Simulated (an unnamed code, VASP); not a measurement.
**ZnO in VASP and in the unnamed code**

Contents of INCAR:

```
SYSTEM = ZnO
PREC = Accurate
ENCUT = 520
EDIFF = 1E-6
ISMEAR = -5
SIGMA = 0.05
LREAL = .False.
LASPH = .True.
NELM = 120
ALGO = Normal
ISIF = 2
LWAVE = .False.
LCHARG = .False.
LDIPOL = .True.
IDIPOL = 3
DIPOL = 0.5 0.5 0.377
GGA = PE
IVDW = 12
NBANDS = 26
GGA_COMPAT = .False.
NELMDL = -8
```

File KPOINTS:

```
regular mesh
0
Gamma
  9 9 1
  0 0 0
```

POSCAR

```
ZnO
1.0
    3.2718507653      0.0000000000      0.0000000000
   -1.6359253827      2.8335058801      0.0000000000
    0.0000000000      0.0000000000     17.5000000000
Zn O
2 2
Direct
    0.3333333333      0.6666666667      0.2571428571
    0.3333333333      1.1666666667      0.4971428571
    0.6666666667      0.3333333333      0.2571428571
    0.0000000000      1.5000000000      0.4971428571
```

Input for the unnamed code:

```yaml
crystal:
  lattice:
    - [3.2718507653, 0.0, 0.0]
    - [-1.6359253827, 2.8335058801, 0.0]
    - [0.0, 0.0, 17.5]
  atoms:
    - { symbol: Zn, position: [0.3333333333, 0.6666666667, 0.2571428571] }
    - { symbol: O, position: [0.6666666667, 0.3333333333, 0.2571428571] }
    - { symbol: Zn, position: [0.3333333333, 1.1666666667, 0.4971428571] }
    - { symbol: O, position: [0.0, 1.5, 0.4971428571] }
kpoints:
  mp_grid: { grid: [9, 9, 1] }
hamiltonian:
  xc: pbe
  pseudopotentials: { kind: paw, paw: { folder: soft_1 } }
  dispersion: d3bj
scf:
  occupations: { method: tetrahedron }
  mixing: { preconditioner: resta }
output:
  forces: true
  eigenvalues: true
efield:
  axis: 3
  dipole_correction: true
  ramp_width: 0.04
```

Alike in both runs: task single point; functional PBE; dispersion D3(BJ); k mesh 9 × 9 × 1; occupations tetrahedron; no spin polarisation.

|  | VASP | unnamed code |
| --- | --- | --- |
| version | VASP 6.6.1 | unnamed code |
| potentials or method | VASP PAW PBE potentials, release 64 (Zn, O) | scalar-relativistic, plane waves, PAW |
| plane-wave cutoff (eV) | 520 | 420 |
| valence electrons in the cell | 36 | 36 |

|  | VASP | unnamed code | unnamed code less VASP |
| --- | --- | --- | --- |
| gap on the k mesh at the Fermi level (eV) | 1.35 | 1.34 | -0.009 |
| rms of the force components (eV/Å) | 0.029 | 0.029 | -0.0002 |

The unnamed code's warnings: band table not solved further, tetrahedron derivatives may miss energy slope.

Time and hardware:

|  | VASP | unnamed code |
| --- | --- | --- |
| wall time | not given | 4.8 s |
| run on | 1 core | 1 thread |
| processor | Intel Xeon 8259CL | Intel Xeon 6975P-C (Granite Rapids) |
| launch command | `mpirun -np 1 vasp_std > vasp.out` | `dft run input.yaml --threads 1 --pin off --max-ram 3072MiB --backend cpu --events-out ev --progress --plain --runs-dir out` |

Each time is that of a single run on a shared host, so it is rough. A time includes anything else that the run computed. The unnamed code was a development build. These times show the scale of the cost.
